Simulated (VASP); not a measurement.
# Rb (Im-3m) in VASP: single point with PBE

Aim: the single point of Rb with PBE.

Program: VASP 6.6.1. These are calculated values, not measurements. Logs are shortened: lines on timing, memory, paths and dates and some standing lists are left out, and cuts for length are marked.

**1. The cell of the first run**

Symmetry: Im-3m, No. 229, cubic system. The conventional cell has a = 5.671 Å, b = 5.671 Å, c = 5.671 Å, α = 90.00°, β = 90.00°, γ = 90.00°.

**2. Single point, PBE**

INCAR

```
SYSTEM = Rb
ALGO = Normal
EDIFF = 1E-6
ENCUT = 500
GGA = PE
GGA_COMPAT = .False.
ISIF = 2
ISMEAR = 0
LASPH = .True.
LCHARG = .True.
LELF = .True.
LREAL = .False.
LVHAR = .True.
LWAVE = .False.
NBANDS = 10
NELM = 120
PREC = Accurate
SIGMA = 0.1
```

KPOINTS

```
k-points
0
Gamma
  10 10 10
  0 0 0
```

POSCAR

```
Rb
1.0
   -2.8352921505      2.8352921505      2.8352921505
    2.8352921505     -2.8352921505      2.8352921505
    2.8352921505      2.8352921505     -2.8352921505
Rb
1
Direct
    0.0000000000      0.0000000000      0.0000000000
```

Potentials or basis: VASP PAW PBE potentials, release 64 (Rb_sv).

Started as:

```
$ cat potpaw_PBE.64/Rb_sv/POTCAR > POTCAR
$ mpirun -np 1 vasp_std > vasp.out
```

OUTCAR:

```text
SYSTEM = Rb
   EDIFF = 1E-6
   ENCUT = 500
   GGA = PE
   ISIF = 2
   ISMEAR = 0
   LASPH = .True.
   LREAL = .False.
   NELM = 120
   PREC = Accurate

 ion  position               nearest neighbor table
   1  0.000  0.000  0.000-

  LATTYP: Found a body centered cubic cell.
 ALAT       =     5.6705843010

  Lattice vectors:

 A1 = (  -2.8352921505,   2.8352921505,   2.8352921505)
 A2 = (   2.8352921505,  -2.8352921505,   2.8352921505)
 A3 = (   2.8352921505,   2.8352921505,  -2.8352921505)

Analysis of symmetry for initial positions (statically):
=====================================================================
 Subroutine PRICEL returns:
 Original cell was already a primitive cell.

 Routine SETGRP: Setting up the symmetry group for a
 body centered cubic supercell.

 Subroutine GETGRP returns: Found 48 space group operations
 (whereof 48 operations were pure point group operations)
 out of a pool of 48 trial point group operations.

The static configuration has the point symmetry O_h .

Analysis of symmetry for dynamics (positions and initial velocities):
=====================================================================
 Subroutine PRICEL returns:
 Original cell was already a primitive cell.

 Routine SETGRP: Setting up the symmetry group for a
 body centered cubic supercell.

 Subroutine GETGRP returns: Found 48 space group operations
 (whereof 48 operations were pure point group operations)
 out of a pool of 48 trial point group operations.

The dynamic configuration has the point symmetry O_h .

 Subroutine INISYM returns: Found 48 space group operations
 (whereof 48 operations are pure point group operations),
 and found     1 'primitive' translations

----------------------------------------------------------------------------------------

                                     Primitive cell

  volume of cell :      91.1703

  direct lattice vectors                    reciprocal lattice vectors
    -2.835292150  2.835292150  2.835292150     0.000000000  0.176348670  0.176348670
     2.835292150 -2.835292150  2.835292150     0.176348670  0.000000000  0.176348670
     2.835292150  2.835292150 -2.835292150     0.176348670  0.176348670  0.000000000

  length of vectors
     4.910870059  4.910870059  4.910870059     0.249394681  0.249394681  0.249394681

  position of ions in fractional coordinates (direct lattice)
     0.000000000  0.000000000  0.000000000

  ion indices of the primitive-cell ions
   primitive index   ion index
                 1           1

----------------------------------------------------------------------------------------

 KPOINTS: k-points

Automatic generation of k-mesh.
 Grid dimensions read from file:
 generate k-points for:   10   10   10

 Generating k-lattice:

  Cartesian coordinates                     Fractional coordinates (reciprocal lattice)
     0.000000000  0.017634867  0.017634867     0.100000000  0.000000000  0.000000000
     0.017634867  0.000000000  0.017634867     0.000000000  0.100000000  0.000000000
     0.017634867  0.017634867  0.000000000     0.000000000  0.000000000  0.100000000

  Length of vectors
     0.024939468  0.024939468  0.024939468

  Shift w.r.t. Gamma in fractional coordinates (k-lattice)
     0.000000000  0.000000000  0.000000000

 Subroutine IBZKPT returns following result:
 ===========================================

 Found     47 irreducible k-points:

 Following reciprocal coordinates:
            Coordinates               Weight
  0.000000  0.000000  0.000000      1.000000
  0.100000  0.000000  0.000000     12.000000
  0.200000  0.000000  0.000000     12.000000
  0.300000  0.000000  0.000000     12.000000
  0.400000  0.000000  0.000000     12.000000
  0.500000  0.000000  0.000000      6.000000
[... 16 lines left out ...]
  0.300000  0.300000  0.100000      8.000000
 -0.300000  0.300000  0.100000     24.000000
 [... further k-points ...]
   k-points           NKPTS =     47   k-points in BZ     NKDIM =     47   number of bands    NBANDS=     10
   number of dos      NEDOS =    301   number of ions     NIONS =      1
   total plane-waves  NPLWV =  46656
   dimension x,y,z NGX =    36 NGY =   36 NGZ =   36
   dimension x,y,z NGXF=    72 NGYF=   72 NGZF=   72
   ions per type =               1
   NGX,Y,Z   is equivalent  to a cutoff of  12.19, 12.19, 12.19 a.u.
   NGXF,Y,Z  is equivalent  to a cutoff of  24.37, 24.37, 24.37 a.u.
 SYSTEM =  Rb
   PREC   = accura    normal or accurate (medium, high low for compatibility)
   ISTART =      0    job   : 0-new  1-cont  2-samecut
   ICHARG =      2    charge: 1-file 2-atom 10-const
   ISPIN  =      1    spin polarized calculation?
   LNONCOLLINEAR =      F non collinear calculations
   LSORBIT =      F    spin-orbit coupling
   LASPH  =      T    aspherical Exc in radial PAW
   ENCUT  =  500.0 eV  36.75 Ry    6.06 a.u.   8.95  8.95  8.95*2*pi/ulx,y,z
   NELM   =    120;   NELMIN=  2; NELMDL= -5     # of ELM steps
   EDIFF  = 0.1E-05   stopping-criterion for ELM
   LREAL  =      F    real-space projection
   EDIFFG = 0.1E-04   stopping-criterion for IOM
   NSW    =      0    number of steps for IOM
   IBRION =     -1    ionic relax: 0-MD 1-quasi-New 2-CG
   NFREE  =      0    steps in history (QN), initial steepest desc. (CG)
   ISIF   =      2    stress and relaxation
   ISYM   =      2    0-nonsym 1-usesym 2-fastsym
   POTIM  = 0.5000    time-step for ionic-motion
   TEBEG  =    0.0;   TEEND  =   0.0 temperature during run
   PSTRESS=    0.0 pullay stress
   NELECT =       9.0000    total number of electrons
   NUPDOWN=      -1.0000    fix difference up-down
   EMIN   =  10.00;   EMAX   =-10.00  energy-range for DOS
   EFERMI =   0.00;   METHOD = LEGACY
   ISMEAR =     0;   SIGMA  =   0.10  broadening in eV -4-tet -1-fermi 0-gaus
   EFERMI_NEDOS =   21; number of points for ismear=-14 and -15
   IALGO  =     38    algorithm
   IMIX   =      4    mixing-type and parameters
     AMIX     =   0.40;   BMIX     =  1.00
     AMIX_MAG =   1.60;   BMIX_MAG =  1.00
  volume/ion in A,a.u.               =      91.17       615.25
  Fermi-wavevector in a.u.,A,eV,Ry     =   0.756608  1.429783  7.788741  0.572456
  Thomas-Fermi vector in A             =   1.854768
   LORBIT       =      0    0 simple, 1 ext, 2 COOP (PROOUT), +10 PAW based schemes
   GGA     = PE    functional components
   LHFCALC =     F    Hartree Fock is set to
   AEXX    =    0.0000 exact exchange contribution
   IVDW    =     0    specifies the selected vdW correction
   LEPSILON=     F    determine dielectric tensor
   LRPA    =     F    only Hartree local field effects (RPA)
 non-spin polarized calculation
 Gauss-broadening in eV      SIGMA  =   0.10
  energy-cutoff  :      500.00
  volume of cell :       91.17
 maximum number of plane-waves:      2342
   NGX = 17   NGY = 17   NGZ = 17

 number of electron       9.0000000 magnetization

 Free energy of the ion-electron system (eV)
  ---------------------------------------------------
  ext. energy  EPLUGINS =         0.00000000
  ---------------------------------------------------
  free energy    TOTEN  =        -0.93589642 eV

  energy without entropy =       -0.92968863  energy(sigma->0) =       -0.93279252

 E-fermi :   0.0104     XC(G=0):  -5.4621

 val. band max:        0.0075133683   @ k =  -0.3000   0.4000   0.2000
 cond. band min:       0.0899021488   @ k =  -0.4000   0.4000   0.2000
 fundamental gap:      0.0823887805
 Fermi energy:         0.0104142256

 k-point     1 :       0.0000    0.0000    0.0000
  band No.  band energies     occupation
      1     -28.8963      2.00000
      2     -12.9387      2.00000
      3     -12.9387      2.00000
      4     -12.9387      2.00000
      5      -1.9619      2.00000
      6       3.6848      0.00000
      7       3.6848      0.00000
      8       3.6848      0.00000
      9       4.6166      0.00000
     10       4.6166      0.00000

 k-point     2 :       0.1000    0.0000    0.0000
  band No.  band energies     occupation
      1     -28.8959      2.00000
      2     -12.9480      2.00000
      3     -12.9418      2.00000
      4     -12.9387      2.00000
      5      -1.8441      2.00000
      6       3.4929      0.00000
      7       3.5227      0.00000
      8       3.7932      0.00000
      9       4.3997      0.00000
     10       4.5727      0.00000

 k-point     3 :       0.2000    0.0000    0.0000
  band No.  band energies     occupation
      1     -28.8949      2.00000
      2     -12.9721      2.00000
      3     -12.9498      2.00000
      4     -12.9387      2.00000
      5      -1.5014      2.00000
      6       2.8515      0.00000
      7       3.1884      0.00000
      8       4.1132      0.00000
      9       4.3819      0.00000
     10       4.5235      0.00000

 k-point     4 :       0.3000    0.0000    0.0000
  band No.  band energies     occupation
      1     -28.8936      2.00000
      2     -13.0014      2.00000
      3     -12.9596      2.00000
      4     -12.9387      2.00000
      5      -0.9658      2.00000
      6       2.0898      0.00000
      7       2.8738      0.00000
      8       4.4745      0.00000
      9       4.5817      0.00000
     10       4.6289      0.00000

 k-point     5 :       0.4000    0.0000    0.0000
  band No.  band energies     occupation
      1     -28.8926      2.00000
      2     -13.0247      2.00000
      3     -12.9675      2.00000
      4     -12.9387      2.00000
      5      -0.2978      1.99999
      6       1.3425      0.00000
      7       2.6648      0.00000
      8       4.3714      0.00000
      9       4.8007      0.00000
     10       5.3098      0.00000

 k-point     6 :       0.5000    0.0000    0.0000
  band No.  band energies     occupation
      1     -28.8922      2.00000
      2     -13.0336      2.00000
      3     -12.9705      2.00000
      4     -12.9387      2.00000
      5       0.2473      0.00081
      6       0.7856      0.00000
      7       2.5925      0.00000
      8       4.2558      0.00000
      9       5.1632      0.00000
     10       5.2350      0.00000
[... 183 lines left out ...]
 k-point    21 :       0.3000    0.2000    0.1000
  band No.  band energies     occupation
      1     -28.8921      2.00000
      2     -13.0136      2.00000
      3     -12.9809      2.00000
      4     -12.9554      2.00000
      5       0.5254      0.00000
      6       1.2340      0.00000
      7       1.8085      0.00000
      8       3.5188      0.00000
      9       5.0453      0.00000
     10       5.2647      0.00000

 k-point    22 :      -0.2000    0.2000    0.1000
  band No.  band energies     occupation
      1     -28.8945      2.00000
      2     -12.9720      2.00000
      3     -12.9530      2.00000
      4     -12.9462      2.00000
      5      -1.3891      2.00000
      6       2.8831      0.00000
      7       3.1923      0.00000
      8       3.7001      0.00000
      9       4.1153      0.00000
     10       5.0104      0.00000

 k-point    23 :       0.3000    0.3000    0.1000
  band No.  band energies     occupation
      1     -28.8919      2.00000
      2     -12.9982      2.00000
      3     -12.9982      2.00000
      4     -12.9584      2.00000
      5       1.1460      0.00000
      6       1.1460      0.00000
      7       1.2946      0.00000
      8       3.2743      0.00000
      9       5.1599      0.00000
     10       5.1599      0.00000

 k-point    24 :      -0.3000    0.3000    0.1000
  band No.  band energies     occupation
      1     -28.8933      2.00000
      2     -13.0001      2.00000
      3     -12.9629      2.00000
      4     -12.9459      2.00000
      5      -0.8594      2.00000
      6       2.1237      0.00000
      7       2.9122      0.00000
      8       3.7623      0.00000
      9       4.6202      0.00000
     10       5.0401      0.00000

 [... further k-points ...]

------------------------ aborting loop because EDIFF is reached ----------------------------------------

  FORCE on cell =-STRESS in cart. coord.  units (eV):
  Direction    XX          YY          ZZ          XY          YZ          ZX
  --------------------------------------------------------------------------------------
  -------------------------------------------------------------------------------------
  Total        0.0016260      0.0016260      0.0016260      0.0000000     -0.0000000     -0.0000000
  in kB        0.0285738      0.0285738      0.0285738      0.0000000     -0.0000000     -0.0000000
  external PRESSURE =       0.0285738 kB  Pullay stress =       0.0000000 kB

 VOLUME and BASIS-vectors are now :
 -----------------------------------------------------------------------------
  energy-cutoff  :      500.00
  volume of cell :       91.17
      direct lattice vectors                 reciprocal lattice vectors
    -2.835292150  2.835292150  2.835292150     0.000000000  0.176348670  0.176348670
     2.835292150 -2.835292150  2.835292150     0.176348670  0.000000000  0.176348670
     2.835292150  2.835292150 -2.835292150     0.176348670  0.176348670  0.000000000

 POSITION                                       TOTAL-FORCE (eV/Angst)
 -----------------------------------------------------------------------------------
      0.00000      0.00000      0.00000         0.000000     -0.000000     -0.000000
 -----------------------------------------------------------------------------------
    total drift:                               -0.000000      0.000000      0.000000

  FREE ENERGIE OF THE ION-ELECTRON SYSTEM (eV)
  ---------------------------------------------------
  free  energy   TOTEN  =        -0.9358964155 eV

  energy  without entropy=       -0.9296886308  energy(sigma->0) =       -0.93279252
```

It took 19 s on 1 thread of Intel Xeon (Emerald Rapids), shared host; peak memory 0.21 GiB.

What came out:

```yaml
Free_energy: -0.9359 eV
Pressure: 0.0 GPa
Band_gap_on_the_k_mesh: zero (an odd number of electrons rules out a gap without spin polarisation)
```

Levels at points of the mesh, in eV from the Fermi level:
| k point | band 3 | band 4 | band 5 | band 6 | band 7 | band 8 |
| --- | --- | --- | --- | --- | --- | --- |
| (0.00, 0.00, 0.00) | -12.95 | -12.95 | -1.97 | 3.67 | 3.67 | 3.67 |
| (0.50, 0.00, 0.00) | -12.98 | -12.95 | 0.24 | 0.78 | 2.58 | 4.25 |
| (0.50, 0.50, 0.50) | -13.02 | -13.02 | 1.26 | 1.26 | 3.24 | 3.24 |

The gap in the log of VASP goes by the Fermi energy; the results here count the filled bands.